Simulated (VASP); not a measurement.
A run of VASP 6.6.1 is set up as follows.

The input INCAR:

```
  PREC = Accurate
  ENCUT = 520
  EDIFF = 1E-6
  ISMEAR = -1
  SIGMA = 0.01
  LREAL = Auto
  LASPH = True
  NELM = 120
  ALGO = Normal
  ISIF = 2
  LWAVE = False
  LCHARG = True
  GGA = PE
  LELF = True
  LVHAR = True
  NELECT = 296.0
  NBANDS = 170
  GGA_COMPAT = False
```

Contents of KPOINTS:

```
Automatic mesh
0
Gamma
  1 1 1
```

Contents of POSCAR:

```
In16P16F
1.0
   -5.9082634700      5.9082634700     -5.9082634700
    5.9082634700      5.9082634700      5.9082634700
    5.9082634700     -5.9082634700     -5.9082634700
In P F
16 16 1
Direct
   -0.0001183089     -0.0094979684     -0.0080349328
   -0.0001201707      0.2477893898      0.7451752994
   -0.0001217786      0.5049476069      0.5049664788
   -0.0001187320      0.7481076331      0.2545124312
    0.2465538322     -0.0093499554      0.7450825479
    0.2503957394      0.2494848118      0.4963532880
    0.2493091257      0.4986609035      0.2454966688
    0.2406227324      0.7449394433     -0.0139154255
    0.5001297784     -0.0010581789      0.4952044733
    0.4901902250      0.2387039791      0.2358435786
    0.4996327627      0.4986934850     -0.0050435293
    0.5095697772      0.7483941809      0.7455355575
    0.7493673094     -0.0010267822      0.2458395783
    0.7504545155      0.2492342306     -0.0039281424
    0.7591384546      0.5041966248      0.7453417611
    0.7532053238      0.7439761315      0.4984064294
   -0.0001211862      0.0008064975      0.7450817016
   -0.0001165317      0.2500646776      0.4965221194
   -0.0001156854      0.4976006935      0.2505848812
   -0.0001199168      0.7468762222      0.0091236622
    0.2506838951     -0.0003848000      0.4989308644
    0.2457465730      0.2456522136      0.2426158731
    0.2484651383      0.4983350886     -0.0057056528
    0.2638230350      0.7473456494      0.7453843286
    0.4945412497     -0.0074824016      0.2404032940
    0.4967933497      0.2457342174     -0.0085294944
    0.5052192603      0.4978565216      0.7457431481
    0.5029664833      0.7488219715      0.4945608832
    0.7540170682     -0.0002135991     -0.0032502782
    0.7512951179      0.2497496951      0.7457136132
    0.7359326513      0.4834027823      0.4814407845
    0.7490795768      0.7488166400      0.2481264601
   -0.0001210169      0.7352702739      0.7447087494
```

Potentials or basis: VASP PAW PBE potentials, release 64 (In_d, P, F).

Command:

```console
$ cat potpaw_PBE.64/In_d/POTCAR potpaw_PBE.64/P/POTCAR potpaw_PBE.64/F/POTCAR > POTCAR
$ mpirun -np 1 vasp_gam > vasp.out
```

(1) Estimate the largest force.

Results:

(1) 0.058 eV/Å.

Caveat: the k points lie up to 0.75 Å⁻¹ apart; the cell carries a net charge on a neutralising background, which shifts energy and pressure.

The PBE single point behind this (33 atoms in its input) needed 5.7 min of wall time on one MPI rank of Intel Xeon Platinum 8375C (Ice Lake). The host was shared with other jobs.
